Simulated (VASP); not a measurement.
# MnSb (P6_3/mmc) in VASP: a series of runs

MnSb is run at these levels: PBE; tasks: single point, relaxation of shape and atoms at fixed volume.

All numbers are computed with VASP 6.6.1; they aren't measurements. Logs are shortened: lines on timing, memory, paths and dates and some standing lists are left out, and cuts for length are marked.

**1. The cell of the first run**

Symmetry: P6_3/mmc, No. 194, hexagonal system. Conventional cell: a = 4.147 Å, b = 4.147 Å, c = 4.833 Å, α = 90.00°, β = 90.00°, γ = 120.00°. Mn (site symmetry -3m) has 2 Mn at 2.42 Å and 6 Sb at 2.68 Å within 3.2 Å. Sb (site symmetry -6m2) has 6 Mn at 2.68 Å and 6 Sb at 3.40 Å within 3.5 Å.

**2. Single point, PBE (18.00 Å³/atom)**

INCAR

```
SYSTEM = MnSb
PREC = Accurate
ENCUT = 520
EDIFF = 1E-6
ISMEAR = 0
SIGMA = 0.05
LREAL = .False.
LASPH = .True.
NELM = 80
ALGO = Fast
ISIF = 2
LWAVE = .False.
LCHARG = .True.
GGA = PE
LELF = .True.
LVHAR = .True.
NBANDS = 26
```

KPOINTS

```
Automatic mesh
0
Gamma
  12 12 8
  0 0 0
```

POSCAR

```
MnSb
1.0
    4.1470666847      0.0000000000      0.0000000000
   -2.0735333423      3.5914651001      0.0000000000
    0.0000000000      0.0000000000      4.8333334625
Mn Sb
2 2
Direct
    0.0000000000      0.0000000000      0.0000000000
    0.0000000000      0.0000000000      0.5000000000
    0.3333333333      0.6666666667      0.2500000000
    0.6666666667      0.3333333333      0.7500000000
```

Potentials or basis: VASP PAW PBE potentials, release 64 (Mn_pv, Sb).

Run with:

```
$ cat potpaw_PBE.64/Mn_pv/POTCAR potpaw_PBE.64/Sb/POTCAR > POTCAR
$ mpirun -np 1 vasp_std > vasp.out
```

OUTCAR:

```text
SYSTEM = MnSb
   PREC = Accurate
   ENCUT = 520
   EDIFF = 1E-6
   ISMEAR = 0
   LREAL = .False.
   LASPH = .True.
   NELM = 80
   ISIF = 2
   GGA = PE

 ion  position               nearest neighbor table
   1  0.000  0.000  0.000-   2 2.42   2 2.42   4 2.68   3 2.68   3 2.68   4 2.68   4 2.68   3 2.68

   2  0.000  0.000  0.500-   1 2.42   1 2.42   4 2.68   3 2.68   3 2.68   4 2.68   4 2.68   3 2.68

   3  0.333  0.667  0.250-   1 2.68   2 2.68   1 2.68   2 2.68   1 2.68   2 2.68   4 3.40   4 3.40
                             4 3.40   4 3.40   4 3.40   4 3.40
   4  0.667  0.333  0.750-   1 2.68   2 2.68   1 2.68   2 2.68   1 2.68   2 2.68   3 3.40   3 3.40
                             3 3.40   3 3.40   3 3.40   3 3.40

  LATTYP: Found a hexagonal cell.
 ALAT       =     4.1470666847
 C/A-ratio  =     1.1654824554

  Lattice vectors:

 A1 = (   4.1470666847,   0.0000000000,   0.0000000000)
 A2 = (  -2.0735333423,   3.5914651001,   0.0000000000)
 A3 = (   0.0000000000,   0.0000000000,   4.8333334625)

Analysis of symmetry for initial positions (statically):
=====================================================================
 Subroutine PRICEL returns:
 Original cell was already a primitive cell.

 Routine SETGRP: Setting up the symmetry group for a
 hexagonal supercell.

 Subroutine GETGRP returns: Found 24 space group operations
 (whereof 12 operations were pure point group operations)
 out of a pool of 24 trial point group operations.

The static configuration has the point symmetry D_3d.
 The point group associated with its full space group is D_6h.

Analysis of symmetry for dynamics (positions and initial velocities):
=====================================================================
 Subroutine PRICEL returns:
 Original cell was already a primitive cell.

 Routine SETGRP: Setting up the symmetry group for a
 hexagonal supercell.

 Subroutine GETGRP returns: Found 24 space group operations
 (whereof 12 operations were pure point group operations)
 out of a pool of 24 trial point group operations.

The dynamic configuration has the point symmetry D_3d.
 The point group associated with its full space group is D_6h.

 Subroutine INISYM returns: Found 24 space group operations
 (whereof 12 operations are pure point group operations),
 and found     1 'primitive' translations

----------------------------------------------------------------------------------------

                                     Primitive cell

  volume of cell :      71.9879

  direct lattice vectors                    reciprocal lattice vectors
     4.147066685  0.000000000  0.000000000     0.241134295  0.139218950  0.000000000
    -2.073533342  3.591465100  0.000000000     0.000000000  0.278437900  0.000000000
     0.000000000  0.000000000  4.833333462     0.000000000  0.000000000  0.206896546

  length of vectors
     4.147066685  4.147066685  4.833333462     0.278437900  0.278437900  0.206896546

  position of ions in fractional coordinates (direct lattice)
     0.000000000  0.000000000  0.000000000
     0.000000000  0.000000000  0.500000000
     0.333333333  0.666666667  0.250000000
     0.666666667  0.333333333  0.750000000

  ion indices of the primitive-cell ions
   primitive index   ion index
                 1           1
                 2           2
                 3           3
                 4           4

----------------------------------------------------------------------------------------

 KPOINTS: Automatic mesh

Automatic generation of k-mesh.
 Grid dimensions read from file:
 generate k-points for:   12   12    8

 Generating k-lattice:

  Cartesian coordinates                     Fractional coordinates (reciprocal lattice)
     0.020094525  0.011601579  0.000000000     0.083333333 -0.000000000  0.000000000
     0.000000000  0.023203158  0.000000000     0.000000000  0.083333333  0.000000000
     0.000000000  0.000000000  0.025862068     0.000000000  0.000000000  0.125000000

  Length of vectors
     0.023203158  0.023203158  0.025862068

  Shift w.r.t. Gamma in fractional coordinates (k-lattice)
     0.000000000  0.000000000  0.000000000

 Subroutine IBZKPT returns following result:
 ===========================================

 Found     95 irreducible k-points:

 Following reciprocal coordinates:
            Coordinates               Weight
  0.000000  0.000000  0.000000      1.000000
  0.083333 -0.000000  0.000000      6.000000
  0.166667  0.000000  0.000000      6.000000
  0.250000 -0.000000  0.000000      6.000000
  0.333333  0.000000  0.000000      6.000000
  0.416667 -0.000000  0.000000      6.000000
[... 16 lines left out ...]
  0.250000 -0.000000  0.125000     12.000000
  0.333333  0.000000  0.125000     12.000000
 [... further k-points ...]
   k-points           NKPTS =     95   k-points in BZ     NKDIM =     95   number of bands    NBANDS=     26
   number of dos      NEDOS =    301   number of ions     NIONS =      4
   total plane-waves  NPLWV =  36864
   dimension x,y,z NGX =    32 NGY =   32 NGZ =   36
   dimension x,y,z NGXF=    64 NGYF=   64 NGZF=   72
   ions per type =               2   2
   NGX,Y,Z   is equivalent  to a cutoff of  12.83, 12.83, 12.38 a.u.
   NGXF,Y,Z  is equivalent  to a cutoff of  25.66, 25.66, 24.76 a.u.
 SYSTEM =  MnSb
   PREC   = accura    normal or accurate (medium, high low for compatibility)
   ISTART =      0    job   : 0-new  1-cont  2-samecut
   ICHARG =      2    charge: 1-file 2-atom 10-const
   ISPIN  =      1    spin polarized calculation?
   LNONCOLLINEAR =      F non collinear calculations
   LSORBIT =      F    spin-orbit coupling
   LASPH  =      T    aspherical Exc in radial PAW
   ENCUT  =  520.0 eV  38.22 Ry    6.18 a.u.   7.71  7.71  8.99*2*pi/ulx,y,z
   NELM   =     80;   NELMIN=  2; NELMDL= -5     # of ELM steps
   EDIFF  = 0.1E-05   stopping-criterion for ELM
   LREAL  =      F    real-space projection
   EDIFFG = 0.1E-04   stopping-criterion for IOM
   NSW    =      0    number of steps for IOM
   IBRION =     -1    ionic relax: 0-MD 1-quasi-New 2-CG
   NFREE  =      0    steps in history (QN), initial steepest desc. (CG)
   ISIF   =      2    stress and relaxation
   ISYM   =      2    0-nonsym 1-usesym 2-fastsym
   POTIM  = 0.5000    time-step for ionic-motion
   TEBEG  =    0.0;   TEEND  =   0.0 temperature during run
   PSTRESS=    0.0 pullay stress
   NELECT =      36.0000    total number of electrons
   NUPDOWN=      -1.0000    fix difference up-down
   EMIN   =  10.00;   EMAX   =-10.00  energy-range for DOS
   EFERMI =   0.00;   METHOD = LEGACY
   ISMEAR =     0;   SIGMA  =   0.05  broadening in eV -4-tet -1-fermi 0-gaus
   EFERMI_NEDOS =   21; number of points for ismear=-14 and -15
   IALGO  =     68    algorithm
   IMIX   =      4    mixing-type and parameters
     AMIX     =   0.40;   BMIX     =  1.00
     AMIX_MAG =   1.60;   BMIX_MAG =  1.00
  volume/ion in A,a.u.               =      18.00       121.45
  Fermi-wavevector in a.u.,A,eV,Ry     =   1.299439  2.455583 22.974000  1.688541
  Thomas-Fermi vector in A             =   2.430703
   LORBIT       =      0    0 simple, 1 ext, 2 COOP (PROOUT), +10 PAW based schemes
   GGA     = PE    functional components
   LHFCALC =     F    Hartree Fock is set to
   AEXX    =    0.0000 exact exchange contribution
   IVDW    =     0    specifies the selected vdW correction
   LEPSILON=     F    determine dielectric tensor
   LRPA    =     F    only Hartree local field effects (RPA)
 non-spin polarized calculation
 RMM-DIIS sequential band-by-band and
 Gauss-broadening in eV      SIGMA  =   0.05
  energy-cutoff  :      520.00
  volume of cell :       71.99
 maximum number of plane-waves:      1986
 NGX is ok and might be reduce to    32
   NGX = 15   NGY = 15   NGZ = 17

 number of electron      36.0000047 magnetization

 Free energy of the ion-electron system (eV)
  ---------------------------------------------------
  ext. energy  EPLUGINS =         0.00000000
  ---------------------------------------------------
  free energy    TOTEN  =       -25.62280987 eV

  energy without entropy =      -25.61507874  energy(sigma->0) =      -25.61894431

 E-fermi :   9.3345     XC(G=0): -11.5144

 val. band max:        9.3332062524   @ k =   0.3333   0.1667   0.1250
 cond. band min:       9.3356235357   @ k =   0.3333   0.1667   0.0000
 fundamental gap:      0.0024172833
 Fermi energy:         9.3344920355

 k-point     1 :       0.0000    0.0000    0.0000
  band No.  band energies     occupation
      1     -38.8232      2.00000
      2     -38.3196      2.00000
      3     -38.2184      2.00000
      4     -38.2184      2.00000
      5     -38.1605      2.00000
      6     -38.1605      2.00000
[... 18 lines left out ...]
     25      13.4042      0.00000
     26      15.8586      0.00000

 k-point     2 :       0.0833   -0.0000    0.0000
  band No.  band energies     occupation
      1     -38.8231      2.00000
      2     -38.3196      2.00000
      3     -38.2186      2.00000
      4     -38.2184      2.00000
      5     -38.1606      2.00000
      6     -38.1605      2.00000
[... 18 lines left out ...]
     25      13.3627      0.00000
     26      15.5656      0.00000

 k-point     3 :       0.1667    0.0000    0.0000
  band No.  band energies     occupation
      1     -38.8230      2.00000
      2     -38.3196      2.00000
      3     -38.2193      2.00000
      4     -38.2186      2.00000
      5     -38.1610      2.00000
      6     -38.1606      2.00000
[... 572 lines left out ...]
 k-point    23 :       0.2500   -0.0000    0.1250
  band No.  band energies     occupation
      1     -38.8041      2.00000
      2     -38.3391      2.00000
      3     -38.2179      2.00000
      4     -38.2167      2.00000
      5     -38.1637      2.00000
      6     -38.1628      2.00000
[... 18 lines left out ...]
     25      14.4656      0.00000
     26      15.4475      0.00000

 k-point    24 :       0.3333    0.0000    0.1250
  band No.  band energies     occupation
      1     -38.8039      2.00000
      2     -38.3390      2.00000
      3     -38.2187      2.00000
      4     -38.2169      2.00000
      5     -38.1642      2.00000
      6     -38.1628      2.00000
[... 18 lines left out ...]
     25      14.2347      0.00000
     26      15.1825      0.00000

 [... further k-points ...]

------------------------ aborting loop because EDIFF is reached ----------------------------------------

  FORCE on cell =-STRESS in cart. coord.  units (eV):
  Direction    XX          YY          ZZ          XY          YZ          ZX
  --------------------------------------------------------------------------------------
  -------------------------------------------------------------------------------------
  Total       -1.1956922     -1.1956922     -1.1378893     -0.0000000     -0.0000000      0.0000000
  in kB      -26.6115731    -26.6115731    -25.3250995     -0.0000000     -0.0000000      0.0000000
  external PRESSURE =     -26.1827486 kB  Pullay stress =       0.0000000 kB

 VOLUME and BASIS-vectors are now :
 -----------------------------------------------------------------------------
  energy-cutoff  :      520.00
  volume of cell :       71.99
      direct lattice vectors                 reciprocal lattice vectors
     4.147066685  0.000000000  0.000000000     0.241134295  0.139218950  0.000000000
    -2.073533342  3.591465100  0.000000000     0.000000000  0.278437900  0.000000000
     0.000000000  0.000000000  4.833333462     0.000000000  0.000000000  0.206896546

 POSITION                                       TOTAL-FORCE (eV/Angst)
 -----------------------------------------------------------------------------------
      0.00000      0.00000      0.00000        -0.000000      0.000000     -0.000000
      0.00000      0.00000      2.41667         0.000000      0.000000     -0.000000
     -0.00000      2.39431      1.20833        -0.000000      0.000000     -0.000000
      2.07353      1.19716      3.62500         0.000000     -0.000000      0.000000
 -----------------------------------------------------------------------------------
    total drift:                                0.000000     -0.000000      0.000000

  FREE ENERGIE OF THE ION-ELECTRON SYSTEM (eV)
  ---------------------------------------------------
  free  energy   TOTEN  =       -25.6228098732 eV

  energy  without entropy=      -25.6150787371  energy(sigma->0) =      -25.61894431
```

Run time: 5.4 min. Hardware: 1 thread of Oxide Virtual Turin-like, shared host; peak memory 0.25 GiB.

Results:

| Property | Result |
| --- | --- |
| Free energy | -25.6228 eV |
| Pressure | -2.6 GPa |
| Band gap on the k mesh | zero (bands 18 and 19 overlap by 0.90 eV) |

Caveat: spin-orbit coupling is left out, which moves the levels of the heavy elements; the run has no spin polarisation. Spin polarisation is off, so any magnetic state and its effect on volume and gap are missing.

**3. Relaxation of shape and atoms at fixed volume, PBE (16.94 Å³/atom)**

This run uses another cell than the first one, of 16.94 Å³/atom.

INCAR

```
PREC = Accurate
ENCUT = 600
EDIFF = 1E-6
ISMEAR = 0
SIGMA = 0.05
LREAL = False
LASPH = True
NELM = 60
ALGO = Fast
ISIF = 4
LWAVE = False
LCHARG = False
GGA = PE
IBRION = 2
NSW = 60
EDIFFG = -0.01
```

KPOINTS

```
regular mesh
0
Gamma
  12 12 8
```

POSCAR

```
MnSb
1.0
    4.0616702216      0.0000000000      0.0000000000
   -2.0308351108      3.5175095937      0.0000000000
    0.0000000000      0.0000000000      4.7423165553
Mn Sb
2 2
Direct
    0.0000000000      0.0000000000      0.0000000000
    0.0000000000      0.0000000000      0.5000000000
    0.3333333333      0.6666666667      0.2500000000
    0.6666666667      0.3333333333      0.7500000000
```

Potentials or basis: VASP PAW PBE potentials, release 64 (Mn_pv, Sb).

Run with:

```
$ cat potpaw_PBE.64/Mn_pv/POTCAR potpaw_PBE.64/Sb/POTCAR > POTCAR
$ mpirun -np 1 vasp_std > vasp.out
```

Wall time 9.2 min (1 thread of Oxide Virtual Turin-like, shared host); peak memory 0.29 GiB.

Results (log left out):

```yaml
Free_energy: -25.5862 eV
Energy_gained_by_relaxing: 0.1 meV/atom
Ionic_steps: 3
Pressure_after_relaxing: 5.8 GPa
Band_gap_on_the_k_mesh: zero (bands 18 and 19 overlap by 1.09 eV)
```

Stress tensor (GPa, compression positive):
```
5.86 0.00 0.00
0.00 5.86 0.00
0.00 0.00 5.73
```

The path:
| step | energy change (eV) | largest force (eV/Å) | pressure (GPa) | volume (Å³) |
| --- | --- | --- | --- | --- |
| 1 | 0.0000 | 0.0000 | 5.92 | 67.75 |
| 2 | -0.0004 | 0.0000 | 5.85 | 67.75 |
| 3 | -0.0005 | 0.0000 | 5.82 | 67.75 |

Final structure:
```
Mn Sb
1.0
     4.05296    0.00000    0.00000
    -2.02648    3.50997    0.00000
     0.00000    0.00000    4.76272
Mn Sb
2 2
Direct
  0.00000 0.00000 0.00000
  0.00000 0.00000 0.50000
  0.33333 0.66667 0.25000
  0.66667 0.33333 0.75000
```

Levels at points of the mesh, in eV from the Fermi level:
```csv
k point,band 14,band 15,band 16,band 17,band 18,band 19,band 20,band 21,band 22
"(0.00, 0.00, 0.00)",-1.90,-0.47,-0.47,0.70,0.70,0.82,0.82,2.61,2.77
"(0.50, 0.00, 0.00)",-2.50,-1.89,-1.28,-0.83,-0.08,0.08,0.76,0.83,1.33
"(0.00, 0.00, 0.50)",-1.68,-0.93,-0.93,-0.93,-0.93,1.04,1.04,3.34,3.34
"(0.50, 0.00, 0.50)",-1.73,-0.73,-0.73,-0.40,-0.40,-0.39,-0.39,1.47,1.47
```

Caveat: spin-orbit coupling is left out, which moves the levels of the heavy elements; the run has no spin polarisation.

**4. Relaxation of shape and atoms at fixed volume, PBE (17.29 Å³/atom)**

This run uses another cell than the first one, of 17.29 Å³/atom.

Edit INCAR of step 3 so:

```diff
@@ -7,3 +7,3 @@
 LASPH = True
-NELM = 60
+NELM = 100
 ALGO = Fast
```

KPOINTS

```
Automatic mesh
0
Gamma
  12 12 8
```

POSCAR

```
MnSb
1.0
    4.0908856068      0.0000000000      0.0000000000
   -2.0454428034      3.5428108595      0.0000000000
    0.0000000000      0.0000000000      4.7722153106
Mn Sb
2 2
Direct
    0.0000000000      0.0000000000      0.0000000000
    0.0000000000      0.0000000000      0.5000000000
    0.3333333333      0.6666666667      0.2500000000
    0.6666666667      0.3333333333      0.7500000000
```

Run with:

```
$ cat potpaw_PBE.64/Mn_pv/POTCAR potpaw_PBE.64/Sb/POTCAR > POTCAR
$ mpirun -np 1 vasp_std > vasp.out
```

Wall time 11 min (1 thread of Oxide Virtual Turin-like, shared host); peak memory 0.31 GiB.

Results (log left out):

| Quantity | Value |
| --- | --- |
| Free energy | -25.6240 eV |
| Energy gained by relaxing | 0.1 meV/atom |
| Ionic steps | 3 |
| Pressure after relaxing | 2.6 GPa |
| Band gap on the k mesh | zero (bands 18 and 19 overlap by 1.03 eV) |

Stress tensor (GPa, compression positive):
```
2.65 0.00 0.00
0.00 2.65 0.00
0.00 0.00 2.52
```

The path:
| step | energy change (eV) | largest force (eV/Å) | pressure (GPa) | volume (Å³) |
| --- | --- | --- | --- | --- |
| 1 | 0.0000 | 0.0000 | 2.71 | 69.16 |
| 2 | -0.0003 | 0.0000 | 2.66 | 69.16 |
| 3 | -0.0003 | 0.0000 | 2.61 | 69.16 |

Final structure:
```yaml
crystal:
  lattice:
    - [4.08324, 0.00000, 0.00000]
    - [-2.04162, 3.53619, 0.00000]
    - [0.00000, 0.00000, 4.79011]
  atoms:
    - { symbol: Mn, position: [0.00000, 0.00000, 0.00000] }
    - { symbol: Mn, position: [0.00000, 0.00000, 0.50000] }
    - { symbol: Sb, position: [0.33333, 0.66667, 0.25000] }
    - { symbol: Sb, position: [0.66667, 0.33333, 0.75000] }
```

Levels at points of the mesh, in eV from the Fermi level:
```
           k point  band 15  band 16  band 17  band 18  band 19  band 20  band 21  band 22
(0.00, 0.00, 0.00)    -0.45    -0.45     0.65     0.65     0.80     0.80     2.54     2.75
(0.50, 0.00, 0.00)    -1.87    -1.25    -0.81    -0.07     0.08     0.74     0.81     1.24
(0.00, 0.00, 0.50)    -0.90    -0.90    -0.90    -0.90     0.94     0.94     3.25     3.25
(0.50, 0.00, 0.50)    -0.71    -0.71    -0.38    -0.38    -0.38    -0.38     1.44     1.44
```

Caveat: spin-orbit coupling is left out, which moves the levels of the heavy elements; the run has no spin polarisation.

**5. Summary**

```tsv
task	cell	cutoff (eV)	gap on the mesh (eV)	pressure (GPa)
single point	a = 4.147, b = 4.147, c = 4.833 Å, angles 90.0, 90.0, 120.0°, 4 atoms	520	none	-2.6
relaxation of shape and atoms at fixed volume	relaxed from a = 4.062, b = 4.062, c = 4.742 Å, angles 90.0, 90.0, 120.0°, 4 atoms	600	none	5.8
relaxation of shape and atoms at fixed volume	relaxed from a = 4.091, b = 4.091, c = 4.772 Å, angles 90.0, 90.0, 120.0°, 4 atoms	600	none	2.6
```

Alike in all rows: level PBE; potentials or basis VASP PAW PBE potentials, release 64 (Mn_pv, Sb); no spin polarisation; k mesh 12 × 12 × 8; smearing gaussian 0.05 eV.

Caveats: spin-orbit coupling is left out, which moves the levels of the heavy elements; the run has no spin polarisation.

Absolute energies hang on the potentials; compare differences alone.
